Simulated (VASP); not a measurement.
# ZnO5 (F-43m) in VASP: further runs

The runs below take ZnO5 through relaxation of cell and atoms, single point, with PBE.

All numbers are computed with VASP 6.6.1; they aren't measurements. Logs are shortened: lines on timing, memory, paths and dates and some standing lists are left out, and cuts for length are marked.

### 1 The cell of the first run

Symmetry: F-43m, No. 216, cubic system. Conventional cell: a = 6.454 Å, b = 6.454 Å, c = 6.454 Å, α = 90.00°, β = 90.00°, γ = 90.00°. Within 3.5 Å of Zn (site symmetry -43m) lie 16 O at 2.68 to 2.79 Å. O (site symmetry -43m) has 12 O at 2.68 Å and 4 Zn at 2.79 Å within 3.5 Å. O (site symmetry 3m) has 9 O at 2.28 to 2.68 Å and 3 Zn at 2.68 Å within 3.0 Å.

The cell was generated, and may not be a known phase.

### 2 Relaxation of cell and atoms, PBE

Contents of INCAR:

```
SYSTEM = ZnO5
ALGO = Normal ; EDIFF = 1E-7
EDIFFG = -0.08 ; ENCUT = 600
GGA = PE ; GGA_COMPAT = .FALSE.
IBRION = 2 ; ISIF = 3
ISMEAR = 0 ; LASPH = .TRUE.
LCHARG = .FALSE. ; LREAL = .FALSE.
LWAVE = .FALSE. ; NELM = 120
NELMIN = 4 ; NSW = 36
PREC = Accurate ; SIGMA = 0.2
```

Contents of KPOINTS:

```
k-points
0
G
  4 4 4
  0 0 0
```

Contents of POSCAR:

```
ZnO5
1.0
    0.0000000000      3.2270409200      3.2270409200
    3.2270409200      0.0000000000      3.2270409200
    3.2270409200      3.2270409200      0.0000000000
Zn O
1 5
Direct
    0.0000000000      0.0000000000      0.0000000000
    0.2500000000      0.2500000000      0.2500000000
    0.1250000000      0.6250000000      0.6250000000
    0.6250000000      0.6250000000      0.6250000000
    0.6250000000      0.1250000000      0.6250000000
    0.6250000000      0.6250000000      0.1250000000
```

Potentials or basis: VASP PAW PBE potentials, release 64 (Zn, O).

Run with:

```
cat potpaw_PBE.64/Zn/POTCAR potpaw_PBE.64/O/POTCAR > POTCAR
mpirun -np 1 vasp_std > vasp.out
```

OUTCAR:

```text
SYSTEM = ZnO5
   EDIFF = 1E-7
   EDIFFG = -0.08
   ENCUT = 600
   GGA = PE
   IBRION = 2
   ISIF = 3
   ISMEAR = 0
   LASPH = .TRUE.
   LREAL = .FALSE.
   NELM = 120
   NELMIN = 4
   NSW = 36
   PREC = Accurate

 ion  position               nearest neighbor table
   1  0.000  0.000  0.000-
   2  0.250  0.250  0.250-
   3  0.125  0.625  0.625-
   4  0.625  0.625  0.625-
   5  0.625  0.125  0.625-
   6  0.625  0.625  0.125-

  LATTYP: Found a face centered cubic cell.
 ALAT       =     6.4540818400

  Lattice vectors:

 A1 = (   0.0000000000,   3.2270409200,   3.2270409200)
 A2 = (   3.2270409200,   0.0000000000,   3.2270409200)
 A3 = (   3.2270409200,   3.2270409200,   0.0000000000)

Analysis of symmetry for initial positions (statically):
=====================================================================
 Subroutine PRICEL returns:
 Original cell was already a primitive cell.

 Routine SETGRP: Setting up the symmetry group for a
 face centered cubic supercell.

 Subroutine GETGRP returns: Found 24 space group operations
 (whereof 24 operations were pure point group operations)
 out of a pool of 48 trial point group operations.

The static configuration has the point symmetry T_d .

Analysis of symmetry for dynamics (positions and initial velocities):
=====================================================================
 Subroutine PRICEL returns:
 Original cell was already a primitive cell.

 Routine SETGRP: Setting up the symmetry group for a
 face centered cubic supercell.

 Subroutine GETGRP returns: Found 24 space group operations
 (whereof 24 operations were pure point group operations)
 out of a pool of 48 trial point group operations.

The dynamic configuration has the point symmetry T_d .

 Subroutine INISYM returns: Found 24 space group operations
 (whereof 24 operations are pure point group operations),
 and found     1 'primitive' translations

----------------------------------------------------------------------------------------

                                     Primitive cell

  volume of cell :      67.2115

  direct lattice vectors                    reciprocal lattice vectors
     0.000000000  3.227040920  3.227040920    -0.154940706  0.154940706  0.154940706
     3.227040920  0.000000000  3.227040920     0.154940706 -0.154940706  0.154940706
     3.227040920  3.227040920  0.000000000     0.154940706  0.154940706 -0.154940706

  length of vectors
     4.563725035  4.563725035  4.563725035     0.268365176  0.268365176  0.268365176

  position of ions in fractional coordinates (direct lattice)
     0.000000000  0.000000000  0.000000000
     0.250000000  0.250000000  0.250000000
     0.125000000  0.625000000  0.625000000
     0.625000000  0.625000000  0.625000000
     0.625000000  0.125000000  0.625000000
     0.625000000  0.625000000  0.125000000

  ion indices of the primitive-cell ions
   primitive index   ion index
                 1           1
                 2           2
                 3           3
                 4           4
                 5           5
                 6           6

----------------------------------------------------------------------------------------

 KPOINTS: k-points

Automatic generation of k-mesh.
 Grid dimensions read from file:
 generate k-points for:    4    4    4

 Generating k-lattice:

  Cartesian coordinates                     Fractional coordinates (reciprocal lattice)
    -0.038735177  0.038735177  0.038735177     0.250000000  0.000000000  0.000000000
     0.038735177 -0.038735177  0.038735177     0.000000000  0.250000000  0.000000000
     0.038735177  0.038735177 -0.038735177     0.000000000  0.000000000  0.250000000

  Length of vectors
     0.067091294  0.067091294  0.067091294

  Shift w.r.t. Gamma in fractional coordinates (k-lattice)
     0.000000000  0.000000000  0.000000000

 Subroutine IBZKPT returns following result:
 ===========================================

 Found      8 irreducible k-points:

 Following reciprocal coordinates:
            Coordinates               Weight
  0.000000  0.000000  0.000000      1.000000
  0.250000  0.000000  0.000000      8.000000
  0.500000  0.000000  0.000000      4.000000
  0.250000  0.250000  0.000000      6.000000
  0.500000  0.250000  0.000000     24.000000
 -0.250000  0.250000  0.000000     12.000000
  0.500000  0.500000  0.000000      3.000000
 -0.250000  0.500000  0.250000      6.000000
   k-points           NKPTS =      8   k-points in BZ     NKDIM =      8   number of bands    NBANDS=     25
   number of dos      NEDOS =    301   number of ions     NIONS =      6
   total plane-waves  NPLWV =  46656
   dimension x,y,z NGX =    36 NGY =   36 NGZ =   36
   dimension x,y,z NGXF=    72 NGYF=   72 NGZF=   72
   ions per type =               1   5
   NGX,Y,Z   is equivalent  to a cutoff of  13.11, 13.11, 13.11 a.u.
   NGXF,Y,Z  is equivalent  to a cutoff of  26.23, 26.23, 26.23 a.u.
 SYSTEM =  ZnO5
   PREC   = accura    normal or accurate (medium, high low for compatibility)
   ISTART =      0    job   : 0-new  1-cont  2-samecut
   ICHARG =      2    charge: 1-file 2-atom 10-const
   ISPIN  =      1    spin polarized calculation?
   LNONCOLLINEAR =      F non collinear calculations
   LSORBIT =      F    spin-orbit coupling
   LASPH  =      T    aspherical Exc in radial PAW
   ENCUT  =  600.0 eV  44.10 Ry    6.64 a.u.   9.11  9.11  9.11*2*pi/ulx,y,z
   NELM   =    120;   NELMIN=  4; NELMDL= -5     # of ELM steps
   EDIFF  = 0.1E-06   stopping-criterion for ELM
   LREAL  =      F    real-space projection
   EDIFFG = -.8E-01   stopping-criterion for IOM
   NSW    =     36    number of steps for IOM
   IBRION =      2    ionic relax: 0-MD 1-quasi-New 2-CG
   NFREE  =      1    steps in history (QN), initial steepest desc. (CG)
   ISIF   =      3    stress and relaxation
   ISYM   =      2    0-nonsym 1-usesym 2-fastsym
   POTIM  = 0.5000    time-step for ionic-motion
   TEBEG  =    0.0;   TEEND  =   0.0 temperature during run
   PSTRESS=    0.0 pullay stress
   NELECT =      42.0000    total number of electrons
   NUPDOWN=      -1.0000    fix difference up-down
   EMIN   =  10.00;   EMAX   =-10.00  energy-range for DOS
   EFERMI =   0.00;   METHOD = LEGACY
   ISMEAR =     0;   SIGMA  =   0.20  broadening in eV -4-tet -1-fermi 0-gaus
   EFERMI_NEDOS =   21; number of points for ismear=-14 and -15
   IALGO  =     38    algorithm
   IMIX   =      4    mixing-type and parameters
     AMIX     =   0.40;   BMIX     =  1.00
     AMIX_MAG =   1.60;   BMIX_MAG =  1.00
  volume/ion in A,a.u.               =      11.20        75.59
  Fermi-wavevector in a.u.,A,eV,Ry     =   1.399620  2.644898 26.652942  1.958936
  Thomas-Fermi vector in A             =   2.522661
   LORBIT       =      0    0 simple, 1 ext, 2 COOP (PROOUT), +10 PAW based schemes
   GGA     = PE    functional components
   LHFCALC =     F    Hartree Fock is set to
   AEXX    =    0.0000 exact exchange contribution
   IVDW    =     0    specifies the selected vdW correction
   LEPSILON=     F    determine dielectric tensor
   LRPA    =     F    only Hartree local field effects (RPA)
 conjugate gradient relaxation of ions
 non-spin polarized calculation
 Gauss-broadening in eV      SIGMA  =   0.20
  energy-cutoff  :      600.00
  volume of cell :       67.21
 maximum number of plane-waves:      2272
   NGX = 19   NGY = 19   NGZ = 19

--------------------------------------- Ionic step        1  -------------------------------------------

 number of electron      42.0000008 magnetization

 Free energy of the ion-electron system (eV)
  ---------------------------------------------------
  ext. energy  EPLUGINS =         0.00000000
  ---------------------------------------------------
  free energy    TOTEN  =       -16.02292435 eV

  energy without entropy =      -15.70154355  energy(sigma->0) =      -15.86223395

------------------------ aborting loop because EDIFF is reached ----------------------------------------

  FORCE on cell =-STRESS in cart. coord.  units (eV):
  Direction    XX          YY          ZZ          XY          YZ          ZX
  --------------------------------------------------------------------------------------
  -------------------------------------------------------------------------------------
  Total       -7.1106651     -7.1106651     -7.1106651     -0.0000000      0.0000000     -0.0000000
  in kB     -169.5030007   -169.5030007   -169.5030007     -0.0000000      0.0000000     -0.0000000
  external PRESSURE =    -169.5030007 kB  Pullay stress =       0.0000000 kB
[... 185 lines left out ...]
  energy  without entropy=      -16.6159946303  energy(sigma->0) =      -16.74548928

--------------------------------------- Ionic step        6  -------------------------------------------

 number of electron      41.9999989 magnetization

 Free energy of the ion-electron system (eV)
  ---------------------------------------------------
  ext. energy  EPLUGINS =         0.00000000
  ---------------------------------------------------
  free energy    TOTEN  =       -16.87932629 eV

  energy without entropy =      -16.62920383  energy(sigma->0) =      -16.75426506

 E-fermi :   2.2007     XC(G=0): -11.8998

 val. band max:        2.2001621779   @ k =   0.2500   0.0000   0.0000
 cond. band min:       2.2223436750   @ k =  -0.2500   0.2500   0.0000
 fundamental gap:      0.0221814971
 Fermi energy:         2.2007246086

 k-point     1 :       0.0000    0.0000    0.0000
  band No.  band energies     occupation
      1     -18.6007      2.00000
      2     -13.9778      2.00000
      3     -13.9778      2.00000
      4     -13.9778      2.00000
      5     -13.4903      2.00000
      6      -5.4826      2.00000
[... 246 lines left out ...]
  FREE ENERGIE OF THE ION-ELECTRON SYSTEM (eV)
  ---------------------------------------------------
  free  energy   TOTEN  =       -16.8793262898 eV

  energy  without entropy=      -16.6292038293  energy(sigma->0) =      -16.75426506

 reached required accuracy - stopping structural energy minimisation
```

Wall time 2.3 min (1 thread of Intel Xeon (Emerald Rapids), shared host); peak memory 0.21 GiB.

What came out:

```yaml
Free_energy: -16.8793 eV
Relaxed_volume: 9.00 Å³/atom
Relaxed_cell: a = 4.242 Å, b = 4.242 Å, c = 4.242 Å, α = 60.00°, β = 60.00°, γ = 60.00°
Space_group_after_relaxing_to_0.1_Å: F-43m (No. 216)
Energy_gained_by_relaxing: 142.7 meV/atom
Ionic_steps: 6
Pressure_after_relaxing: 0.4 GPa
Band_gap_on_the_k_mesh: zero (bands 21 and 22 overlap by 0.62 eV)
```

Step by step:
```csv
step,energy change (eV),largest force (eV/Å),pressure (GPa),volume (Å³)
1,0.0000,0.0000,-16.95,67.21
2,-0.8170,0.0893,-4.67,56.33
3,-0.8495,0.1137,-0.34,54.32
4,-0.8496,0.1168,0.23,54.08
5,-0.8521,0.0967,0.26,54.05
6,-0.8564,0.0276,0.42,53.99
```

Final structure:
```xyz
6
Lattice="0.0000 2.9998 2.9998 2.9998 0.0000 2.9998 2.9998 2.9998 0.0000" Properties=species:S:1:pos:R:3 pbc="T T T"
Zn    2.9998    2.9998    0.0000
O     1.4999    1.4999    1.4999
O     3.7361    2.2634    2.2634
O     3.7361    3.7361    3.7361
O     2.2634    3.7361    2.2634
O     2.2634    2.2634    3.7361
```

Levels at points of the mesh, in eV from the Fermi level:
```tsv
k point	band 18	band 19	band 20	band 21	band 22	band 23
(0.00, 0.00, 0.00)	-0.99	-0.99	0.61	0.61	0.61	1.53
(0.50, 0.00, 0.00)	-1.74	-1.74	-1.05	0.08	0.08	0.63
(0.50, 0.50, 0.00)	-1.68	-1.51	-1.51	-0.34	0.10	0.10
```

Caveat: the k points lie up to 0.45 Å⁻¹ apart in the final cell, too coarse for converged energies and pressures of a metal; the volume moved by over 15 % at a fixed basis, so the end points are rough; semilocal functionals underestimate gaps, and a narrow one can read as zero.

### 3 Single point, PBE

This run uses another cell than the first one, of 14.85 Å³/atom.

Contents of INCAR:

```
SYSTEM = ZnO5
ALGO = Normal
EDIFF = 1E-6
ENCUT = 600
GGA = PE
GGA_COMPAT = .FALSE.
ISIF = 2
ISMEAR = 0
LASPH = .TRUE.
LCHARG = .FALSE.
LREAL = .FALSE.
LWAVE = .FALSE.
NBANDS = 30
NELM = 120
PREC = Accurate
SIGMA = 0.2
```

KPOINTS is that of step 2.

Contents of POSCAR:

```
ZnO5
1.0
    0.0000000000      3.5453773632      3.5453773632
    3.5453773632      0.0000000000      3.5453773632
    3.5453773632      3.5453773632      0.0000000000
Zn O
1 5
Direct
    0.5000000000      0.5000000000      0.5000000000
    0.3483253397      0.3483253397      0.3483253397
    0.3483253397      0.3483253397      0.9550239809
    0.3483253397      0.9550239809      0.3483253397
    0.9550239809      0.3483253397      0.3483253397
    0.0000000000      0.0000000000      0.0000000000
```

Potentials or basis: VASP PAW PBE potentials, release 64 (Zn, O).

Run with:

```
cat potpaw_PBE.64/Zn/POTCAR potpaw_PBE.64/O/POTCAR > POTCAR
mpirun -np 1 vasp_std > vasp.out
```

OUTCAR:

```text
SYSTEM = ZnO5
   EDIFF = 1E-6
   ENCUT = 600
   GGA = PE
   ISIF = 2
   ISMEAR = 0
   LASPH = .TRUE.
   LREAL = .FALSE.
   NELM = 120
   PREC = Accurate

 ion  position               nearest neighbor table
   1  0.500  0.500  0.500-   4 1.86   5 1.86   3 1.86   2 1.86
   2  0.348  0.348  0.348-   1 1.86
   3  0.348  0.348  0.955-   1 1.86
   4  0.348  0.955  0.348-   1 1.86
   5  0.955  0.348  0.348-   1 1.86
   6  0.000  0.000  0.000-

[... 450 lines left out ...]
  -------------------------------------------------------------------------------------
  Total        0.4629270      0.4629270      0.4629270     -0.0000000     -0.0000000     -0.0000000
  in kB        8.3215784      8.3215784      8.3215784     -0.0000000     -0.0000000     -0.0000000
  external PRESSURE =       8.3215784 kB  Pullay stress =       0.0000000 kB

 VOLUME and BASIS-vectors are now :
 -----------------------------------------------------------------------------
  energy-cutoff  :      600.00
  volume of cell :       89.13
      direct lattice vectors                 reciprocal lattice vectors
     0.000000000  3.545377363  3.545377363    -0.141028711  0.141028711  0.141028711
     3.545377363  0.000000000  3.545377363     0.141028711 -0.141028711  0.141028711
     3.545377363  3.545377363  0.000000000     0.141028711  0.141028711 -0.141028711

 POSITION                                       TOTAL-FORCE (eV/Angst)
 -----------------------------------------------------------------------------------
      3.54538      3.54538      3.54538         0.000000      0.000000      0.000000
      2.46989      2.46989      2.46989        -0.098359     -0.098359     -0.098359
      4.62087      4.62087      2.46989         0.098359      0.098359     -0.098359
      4.62087      2.46989      4.62087         0.098359     -0.098359      0.098359
      2.46989      4.62087      4.62087        -0.098359      0.098359      0.098359
      0.00000      0.00000      0.00000         0.000000      0.000000      0.000000
 -----------------------------------------------------------------------------------
    total drift:                                0.000001      0.000001      0.000001

  FREE ENERGIE OF THE ION-ELECTRON SYSTEM (eV)
  ---------------------------------------------------
  free  energy   TOTEN  =       -16.4698995983 eV

  energy  without entropy=      -16.2032834268  energy(sigma->0) =      -16.33659151
```

Wall time 86 s (1 thread of Intel Xeon (Emerald Rapids), shared host); peak memory 0.24 GiB.

What came out:

```yaml
Free_energy: -16.4699 eV
Pressure: 0.8 GPa
Largest_force: 0.170 eV/Å
Band_gap_on_the_k_mesh: zero (bands 21 and 22 overlap by 0.17 eV)
```

Forces on the atoms (eV/Å):
```
Zn   0.000  0.000  0.000
O   -0.098 -0.098 -0.098
O    0.098  0.098 -0.098
O    0.098 -0.098  0.098
O   -0.098  0.098  0.098
O    0.000  0.000  0.000
```

Caveat: the k points lie up to 0.38 Å⁻¹ apart; semilocal functionals underestimate gaps, and a narrow one can read as zero.

### 4 Single point, PBE

This run uses another cell than the first one, of 9.08 Å³/atom.

Contents of INCAR:

```
SYSTEM = ZnO5
  PREC = Accurate
  ENCUT = 600
  EDIFF = 1E-6
  ISMEAR = 0
  SIGMA = 0.2
  LREAL = .FALSE.
  LASPH = .TRUE.
  NELM = 120
  ALGO = Normal
  ISIF = 2
  LWAVE = .FALSE.
  LCHARG = .TRUE.
  GGA = PE
  LELF = .TRUE.
  LVHAR = .TRUE.
  NBANDS = 30
  GGA_COMPAT = .FALSE.
```

Contents of KPOINTS:

```
regular mesh
0
G
  4 4 4
  0 0 0
```

Contents of POSCAR:

```
ZnO5
1.0
    0.0000000000      3.0093649939      3.0093649939
    3.0093649939      0.0000000000      3.0093649939
    3.0093649939      3.0093649939      0.0000000000
Zn O
1 5
Direct
    0.0000000000      0.0000000000      0.0000000000
    0.2500000000      0.2500000000      0.2500000000
    0.1330165618      0.6223278127      0.6223278127
    0.6223278127      0.6223278127      0.6223278127
    0.6223278127      0.1330165618      0.6223278127
    0.6223278127      0.6223278127      0.1330165618
```

Run with:

```
cat potpaw_PBE.64/Zn/POTCAR potpaw_PBE.64/O/POTCAR > POTCAR
mpirun -np 1 vasp_std > vasp.out
```

It took 17 s on 1 thread of Intel Xeon 8481C, shared host; peak memory 0.2 GiB.

It converged, with:

```
Free energy            : -16.8419 eV
Pressure               : -0.7 GPa
Largest force          : 0.011 eV/Å
Band gap on the k mesh : zero (bands 21 and 22 overlap by 0.61 eV)
```

Forces on the atoms (eV/Å):
```
Zn   0.000  0.000  0.000
O    0.000  0.000  0.000
O   -0.006  0.006  0.006
O   -0.006 -0.006 -0.006
O    0.006 -0.006  0.006
O    0.006  0.006 -0.006
```

Levels at points of the mesh, in eV from the Fermi level:
```tsv
k point	band 18	band 19	band 20	band 21	band 22	band 23
(0.00, 0.00, 0.00)	-0.97	-0.97	0.60	0.60	0.60	1.51
(0.50, 0.00, 0.00)	-1.72	-1.72	-1.04	0.09	0.09	0.62
(0.50, 0.50, 0.00)	-1.65	-1.53	-1.47	-0.34	0.10	0.10
```

Caveat: the k points lie up to 0.45 Å⁻¹ apart, too coarse for converged energies and pressures of a metal; semilocal functionals underestimate gaps, and a narrow one can read as zero.

### 5 Summary

| task | cell | gap on the mesh (eV) | pressure (GPa) | largest force (eV/Å) |
| --- | --- | --- | --- | --- |
| relaxation of cell and atoms | relaxed from a = 4.564 Å, angles 60.0°, 6 atoms, atomic positions A | none | 0.4 | - |
| single point | a = 5.014 Å, angles 60.0°, 6 atoms, atomic positions B | none | 0.8 | 0.17 |
| single point | a = 4.256 Å, angles 60.0°, 6 atoms, atomic positions C | none | -0.7 | 0.01 |

Alike in all rows: level PBE; potentials or basis VASP PAW PBE potentials, release 64 (Zn, O); no spin polarisation; k mesh 4 × 4 × 4; cutoff (eV) 600; smearing gaussian 0.2 eV.

Caveats: all runs use coarse meshes; semilocal functionals underestimate gaps, and a narrow one can read as zero; the volume moved by over 15 % at a fixed basis, so the end points are rough (at least some runs).

Absolute energies hang on the potentials; compare differences alone.

The gap in the log of VASP goes by the Fermi energy; the results here count the filled bands.